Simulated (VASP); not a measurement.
# Ho3N (P6/mmm) in VASP: further runs

The runs below take Ho3N through single point, with PBE.

Program: VASP 6.6.1. These are calculated values, not measurements. Logs are shortened: lines on timing, memory, paths and dates and some standing lists are left out, and cuts for length are marked.

## 1. The cell of the first run

The structure is hexagonal, space group P6/mmm (No. 191). The conventional cell has a = 5.666 Å, b = 5.666 Å, c = 3.504 Å, α = 90.00°, β = 90.00°, γ = 120.00°. Ho (site symmetry mmm) has 2 N at 2.83 Å and 6 Ho at 2.83 to 3.50 Å within 3.7 Å. Within 3.7 Å of N (site symmetry 6/mmm) lie 6 Ho at 2.83 Å and 2 N at 3.50 Å.

The cell was built from a structure type or drawn by symmetry, and may not be a known phase.

## 2. Single point, PBE

INCAR

```
SYSTEM = Ho3N
PREC = Accurate ; ENCUT = 600
EDIFF = 1E-6 ; ISMEAR = 0
SIGMA = 0.2 ; LREAL = .FALSE.
LASPH = .TRUE. ; NELM = 200
ALGO = Normal ; ISIF = 2
LWAVE = .FALSE. ; LCHARG = .TRUE.
GGA = PE ; LELF = .TRUE.
LVHAR = .TRUE. ; NBANDS = 24
GGA_COMPAT = .FALSE. ; LMAXMIX = 6
```

KPOINTS

```
Automatic mesh
0
G
  4 4 5
  0 0 0
```

POSCAR

```
Ho3N
1.0
    5.6659143567      0.0000000031      0.0000000000
   -2.8329571810      4.9068257671      0.0000000000
    0.0000000000      0.0000000000      3.5039641329
Ho N
3 1
Direct
    0.5000000000      0.0000000000      0.5000000000
    0.0000000000      0.5000000000      0.5000000000
    0.5000000000      0.5000000000      0.5000000000
    0.0000000000      0.0000000000      0.5000000000
```

Potentials or basis: VASP PAW PBE potentials, release 64 (Ho_3, N), 4f in core.

Command:

```sh
$ cat potpaw_PBE.64/Ho_3/POTCAR potpaw_PBE.64/N/POTCAR > POTCAR
$ mpirun -np 1 vasp_std > vasp.out
```

OUTCAR:

```text
SYSTEM = Ho3N
   PREC = Accurate
   ENCUT = 600
   EDIFF = 1E-6
   ISMEAR = 0
   LREAL = .FALSE.
   LASPH = .TRUE.
   NELM = 200
   ISIF = 2
   GGA = PE

 ion  position               nearest neighbor table
   1  0.500  0.000  0.500-   3 2.83   3 2.83   2 2.83   2 2.83
   2  0.000  0.500  0.500-   3 2.83   3 2.83   1 2.83   1 2.83
   3  0.500  0.500  0.500-   2 2.83   2 2.83   1 2.83   1 2.83
   4  0.000  0.000  0.500-

  LATTYP: Found a hexagonal cell.
 ALAT       =     5.6659143567
 C/A-ratio  =     0.6184287146

  Lattice vectors:

 A1 = (   5.6659143567,   0.0000000031,   0.0000000000)
 A2 = (  -2.8329571810,   4.9068257671,   0.0000000000)
 A3 = (   0.0000000000,   0.0000000000,   3.5039641329)

Analysis of symmetry for initial positions (statically):
=====================================================================
 Subroutine PRICEL returns:
 Original cell was already a primitive cell.

 Routine SETGRP: Setting up the symmetry group for a
 hexagonal supercell.

 Subroutine GETGRP returns: Found 24 space group operations
 (whereof 24 operations were pure point group operations)
 out of a pool of 24 trial point group operations.

The static configuration has the point symmetry D_6h.

Analysis of symmetry for dynamics (positions and initial velocities):
=====================================================================
 Subroutine PRICEL returns:
 Original cell was already a primitive cell.

 Routine SETGRP: Setting up the symmetry group for a
 hexagonal supercell.

 Subroutine GETGRP returns: Found 24 space group operations
 (whereof 24 operations were pure point group operations)
 out of a pool of 24 trial point group operations.

The dynamic configuration has the point symmetry D_6h.

 Subroutine INISYM returns: Found 24 space group operations
 (whereof 24 operations are pure point group operations),
 and found     1 'primitive' translations

----------------------------------------------------------------------------------------

                                     Primitive cell

  volume of cell :      97.4160

  direct lattice vectors                    reciprocal lattice vectors
     5.665914357  0.000000003  0.000000000     0.176494020  0.101898870  0.000000000
    -2.832957181  4.906825767  0.000000000    -0.000000000  0.203797740  0.000000000
     0.000000000  0.000000000  3.503964133     0.000000000  0.000000000  0.285391049

[... 73 lines left out ...]
   NELM   =    200;   NELMIN=  2; NELMDL= -5     # of ELM steps
   EDIFF  = 0.1E-05   stopping-criterion for ELM
   LREAL  =      F    real-space projection
   EDIFFG = 0.1E-04   stopping-criterion for IOM
   NSW    =      0    number of steps for IOM
   IBRION =     -1    ionic relax: 0-MD 1-quasi-New 2-CG
   NFREE  =      0    steps in history (QN), initial steepest desc. (CG)
   ISIF   =      2    stress and relaxation
   ISYM   =      2    0-nonsym 1-usesym 2-fastsym
   POTIM  = 0.5000    time-step for ionic-motion
   TEBEG  =    0.0;   TEEND  =   0.0 temperature during run
   PSTRESS=    0.0 pullay stress
   NELECT =      32.0000    total number of electrons
   NUPDOWN=      -1.0000    fix difference up-down
   EMIN   =  10.00;   EMAX   =-10.00  energy-range for DOS
   EFERMI =   0.00;   METHOD = LEGACY
   ISMEAR =     0;   SIGMA  =   0.20  broadening in eV -4-tet -1-fermi 0-gaus
   EFERMI_NEDOS =   21; number of points for ismear=-14 and -15
   IALGO  =     38    algorithm
   IMIX   =      4    mixing-type and parameters
     AMIX     =   0.40;   BMIX     =  1.00
     AMIX_MAG =   1.60;   BMIX_MAG =  1.00
  volume/ion in A,a.u.               =      24.35       164.35
  Fermi-wavevector in a.u.,A,eV,Ry     =   1.129574  2.134586 17.360186  1.275938
  Thomas-Fermi vector in A             =   2.266268
   LORBIT       =      0    0 simple, 1 ext, 2 COOP (PROOUT), +10 PAW based schemes
   GGA     = PE    functional components
   LHFCALC =     F    Hartree Fock is set to
   AEXX    =    0.0000 exact exchange contribution
   IVDW    =     0    specifies the selected vdW correction
   LEPSILON=     F    determine dielectric tensor
   LRPA    =     F    only Hartree local field effects (RPA)
 non-spin polarized calculation
 Gauss-broadening in eV      SIGMA  =   0.20
  energy-cutoff  :      600.00
  volume of cell :       97.42
 maximum number of plane-waves:      3268
 NGX is ok and might be reduce to    48
   NGX = 23   NGY = 23   NGZ = 13

 number of electron      32.0000001 magnetization

 Free energy of the ion-electron system (eV)
  ---------------------------------------------------
  ext. energy  EPLUGINS =         0.00000000
  ---------------------------------------------------
  free energy    TOTEN  =       -18.01242878 eV

  energy without entropy =      -17.92973400  energy(sigma->0) =      -17.97108139

 E-fermi :   2.8112     XC(G=0):  -9.9854

 val. band max:        2.7631405074   @ k =   0.0000   0.0000   0.2000
 cond. band min:       2.8859712210   @ k =   0.2500  -0.0000   0.2000
 fundamental gap:      0.1228307136
 Fermi energy:         2.8112054320

 k-point     1 :       0.0000    0.0000    0.0000
  band No.  band energies     occupation
      1     -22.8784      2.00000
      2     -21.8755      2.00000
      3     -21.8755      2.00000
      4     -21.1038      2.00000
      5     -20.7243      2.00000
      6     -20.7243      2.00000
[... 313 lines left out ...]
     23       7.0744      0.00000
     24       7.1659      0.00000

------------------------ aborting loop because EDIFF is reached ----------------------------------------

  FORCE on cell =-STRESS in cart. coord.  units (eV):
  Direction    XX          YY          ZZ          XY          YZ          ZX
  --------------------------------------------------------------------------------------
  -------------------------------------------------------------------------------------
  Total        0.5084096      0.5084096      0.0626732      0.0000000      0.0000000     -0.0000000
  in kB        8.3616895      8.3616895      1.0307710      0.0000000      0.0000000     -0.0000000
  external PRESSURE =       5.9180500 kB  Pullay stress =       0.0000000 kB

 VOLUME and BASIS-vectors are now :
 -----------------------------------------------------------------------------
  energy-cutoff  :      600.00
  volume of cell :       97.42
      direct lattice vectors                 reciprocal lattice vectors
     5.665914357  0.000000003  0.000000000     0.176494020  0.101898870  0.000000000
    -2.832957181  4.906825767  0.000000000    -0.000000000  0.203797740  0.000000000
     0.000000000  0.000000000  3.503964133     0.000000000  0.000000000  0.285391049

 POSITION                                       TOTAL-FORCE (eV/Angst)
 -----------------------------------------------------------------------------------
      2.83296      0.00000      1.75198         0.000000      0.000000      0.000000
     -1.41648      2.45341      1.75198        -0.000000      0.000000      0.000000
      1.41648      2.45341      1.75198         0.000000      0.000000      0.000000
      0.00000      0.00000      1.75198         0.000000      0.000000      0.000000
 -----------------------------------------------------------------------------------
    total drift:                               -0.000000      0.000000     -0.000000

  FREE ENERGIE OF THE ION-ELECTRON SYSTEM (eV)
  ---------------------------------------------------
  free  energy   TOTEN  =       -18.0124287846 eV

  energy  without entropy=      -17.9297339984  energy(sigma->0) =      -17.97108139
```

OSZICAR:

```text
N       E                     dE             d eps       ncg     rms          rms(c)
DAV:   1     0.288552217172E+03    0.28855E+03   -0.13593E+04   616   0.140E+03
DAV:   2     0.128579470968E+02   -0.27569E+03   -0.26594E+03   840   0.644E+02
DAV:   3    -0.170594896041E+02   -0.29917E+02   -0.27165E+02  1008   0.156E+02
DAV:   4    -0.195069980456E+02   -0.24475E+01   -0.21793E+01   976   0.321E+01
DAV:   5    -0.196253678710E+02   -0.11837E+00   -0.11600E+00   968   0.981E+00    0.280E+01
DAV:   6    -0.198965347849E+02   -0.27117E+00   -0.17179E+01   936   0.146E+01    0.251E+01
DAV:   7    -0.181376382665E+02    0.17589E+01   -0.56757E+00   952   0.899E+00    0.137E+01
DAV:   8    -0.180259721968E+02    0.11167E+00   -0.10592E+00   920   0.638E+00    0.230E+00
DAV:   9    -0.180141810929E+02    0.11791E-01   -0.91449E-02   960   0.201E+00    0.866E-01
DAV:  10    -0.180124454572E+02    0.17356E-02   -0.74666E-03   952   0.629E-01    0.275E-01
DAV:  11    -0.180124293054E+02    0.16152E-04   -0.72735E-04   968   0.225E-01    0.470E-02
DAV:  12    -0.180124310346E+02   -0.17292E-05   -0.90767E-05   992   0.757E-02    0.237E-02
DAV:  13    -0.180124296496E+02    0.13850E-05   -0.13816E-05   928   0.249E-02    0.809E-03
DAV:  14    -0.180124287846E+02    0.86499E-06   -0.13503E-06   624   0.112E-02
   1 F= -.18012429E+02 E0= -.17971081E+02  d E =-.826948E-01
```

stdout:

```text
POSCAR found type information on POSCAR HoN
 POSCAR found :  2 types and       4 ions
 scaLAPACK will be used
 LDA part: xc-table for (Slater+PW92), standard interpolation
 POSCAR, INCAR and KPOINTS ok, starting setup
 FFT: planning ... GRIDC
 FFT: planning ... GRID_SOFT
 FFT: planning ... GRID
 WAVECAR not read
 entering main loop
```

Run time: 43 s. Hardware: 1 thread of Intel Xeon Platinum 8259CL at 2.50GHz (Skylake/Cascade Lake), shared host; peak memory 0.25 GiB.

Results:

| Item | Value |
| --- | --- |
| Free energy | -18.0124 eV |
| Pressure | 0.6 GPa |
| Band gap on the k mesh | zero (bands 16 and 17 overlap by 0.82 eV) |

Stress tensor (GPa, compression positive):
```
0.84 0.00 0.00
0.00 0.84 0.00
0.00 0.00 0.10
```

Levels at points of the mesh, in eV from the Fermi level:
| k point | band 13 | band 14 | band 15 | band 16 | band 17 | band 18 | band 19 | band 20 |
| --- | --- | --- | --- | --- | --- | --- | --- | --- |
| (0.00, 0.00, 0.00) | -1.54 | -1.54 | -0.97 | -0.97 | 0.10 | 0.64 | 0.96 | 0.96 |
| (0.50, 0.00, 0.00) | -2.05 | -1.41 | -0.48 | -0.20 | 0.68 | 1.34 | 1.74 | 1.90 |

Caveat: spin-orbit coupling is left out, which moves the levels of the heavy elements; the 4f electrons are frozen in the core, so they carry no moment and show no levels; the run has no spin polarisation. With open d or f shells a metallic result of PBE can be an artefact of self-interaction; +U or a hybrid may open a gap.

## 3. Single point, PBE

This run uses another cell than the first one, of 23.29 Å³/atom.

INCAR

```
SYSTEM = Ho3N
  PREC = Accurate
  ENCUT = 600
  EDIFF = 1E-6
  ISMEAR = 0
  SIGMA = 0.2
  LREAL = .FALSE.
  LASPH = .TRUE.
  NELM = 200
  ALGO = Normal
  ISIF = 2
  LWAVE = .FALSE.
  LCHARG = .TRUE.
  GGA = PE
  LELF = .TRUE.
  LVHAR = .TRUE.
  NBANDS = 24
  GGA_COMPAT = .FALSE.
  LMAXMIX = 6
```

KPOINTS

```
Automatic mesh
0
G
  5 5 5
  0 0 0
```

POSCAR

```
Ho3N
1.0
    5.8638208480     -0.0000000033      0.0000000000
   -2.9319104211      5.0782178193      0.0000000000
    0.0000000000      0.0000000000      3.1283640412
Ho N
3 1
Direct
    0.8333331564      0.1666668436      0.5000000000
    0.8333331564      0.6666663128      0.5000000000
    0.3333336872      0.1666668436      0.5000000000
    0.3333333333      0.6666666667      0.0000000000
```

Potentials or basis: VASP PAW PBE potentials, release 64 (Ho_3, N), 4f in core.

Command:

```sh
$ cat potpaw_PBE.64/Ho_3/POTCAR potpaw_PBE.64/N/POTCAR > POTCAR
$ mpirun -np 1 vasp_std > vasp.out
```

Run time: 56 s. Hardware: 1 thread of Intel Xeon Platinum 8259CL at 2.50GHz (Skylake/Cascade Lake), shared host; peak memory 0.25 GiB.

The run converged. Its results:

* Free energy: -16.8541 eV
* Pressure: 0.8 GPa
* Band gap on the k mesh: zero (bands 16 and 17 overlap by 0.99 eV)

Stress tensor (GPa, compression positive):
```
1.09 0.00 0.00
0.00 1.09 0.00
0.00 0.00 0.28
```

Levels at points of the mesh, in eV from the Fermi level:
| k point | band 13 | band 14 | band 15 | band 16 | band 17 | band 18 | band 19 | band 20 |
| --- | --- | --- | --- | --- | --- | --- | --- | --- |
| (0.00, 0.00, 0.00) | -1.89 | -1.41 | -1.36 | -1.36 | 0.03 | 0.24 | 0.24 | 0.27 |

Caveat: the k points lie up to 0.40 Å⁻¹ apart, too coarse for converged energies and pressures of a metal; spin-orbit coupling is left out, which moves the levels of the heavy elements; the 4f electrons are frozen in the core, so they carry no moment and show no levels; the run has no spin polarisation. Spin polarisation is off, so any magnetic state and its effect on volume and gap are missing.

## 4. Single point, PBE

This run uses another cell than the first one, of 23.18 Å³/atom.

INCAR

```
SYSTEM = Ho3N
ALGO     = Normal         ! electronic algorithm
EDIFF    = 1E-6           ! SCF threshold, eV
ENCUT    = 600            ! plane-wave cutoff, eV
GGA      = PE             ! functional
GGA_COMPAT= .FALSE.      
ISIF     = 2              ! what is computed and relaxed
ISMEAR   = 0              ! smearing method
LASPH    = .TRUE.         ! aspherical terms in the spheres
LCHARG   = .TRUE.         ! write CHGCAR
LELF     = .TRUE.         ! ELF
LMAXMIX  = 6              ! l up to which the mixer works
LREAL    = .FALSE.        ! projectors in reciprocal space
LVHAR    = .TRUE.       
LWAVE    = .FALSE.        ! write WAVECAR
NBANDS   = 24             ! bands
NELM     = 200            ! most SCF steps
PREC     = Accurate       ! precision mode
SIGMA    = 0.2            ! smearing width, eV
```

KPOINTS

```
k-points
0
G
  5 5 4
  0 0 0
```

POSCAR

```
Ho3N
1.0
    4.9321213998      0.0000000000      0.0000000000
   -2.4660606999      4.2713424268      0.0000000000
    0.0000000000      0.0000000000      4.4009838646
Ho N
3 1
Direct
    0.0000000000      0.0000000000      0.5000000000
    0.3333333333      0.6666666667      0.0000000000
    0.6666666667      0.3333333333      0.0000000000
    0.0000000000      0.0000000000      0.0000000000
```

Command:

```sh
$ cat potpaw_PBE.64/Ho_3/POTCAR potpaw_PBE.64/N/POTCAR > POTCAR
$ mpirun -np 1 vasp_std > vasp.out
```

Run time: 46 s. Hardware: 1 thread of Intel Xeon Platinum 8259CL at 2.50GHz (Skylake/Cascade Lake), shared host; peak memory 0.24 GiB.

Results (log left out):

| Quantity | Value |
| --- | --- |
| Free energy | -21.7724 eV |
| Pressure | 1.2 GPa |
| Band gap on the k mesh | zero (bands 16 and 17 overlap by 1.89 eV) |

Stress tensor (GPa, compression positive):
```
0.95 0.00 0.00
0.00 0.95 0.00
0.00 0.00 1.83
```

Levels at points of the mesh, in eV from the Fermi level:
```
           k point  band 13  band 14  band 15  band 16  band 17  band 18  band 19  band 20
(0.00, 0.00, 0.00)    -3.52    -1.02     0.47     1.07     1.07     1.17     1.17     1.63
(0.00, 0.00, 0.50)    -4.13    -1.49    -0.83    -0.82    -0.82     2.37     2.37     2.76
```

Caveat: spin-orbit coupling is left out, which moves the levels of the heavy elements; the 4f electrons are frozen in the core, so they carry no moment and show no levels; the run has no spin polarisation. Spin polarisation is off, so any magnetic state and its effect on volume and gap are missing.

[end of part 1 of 2]
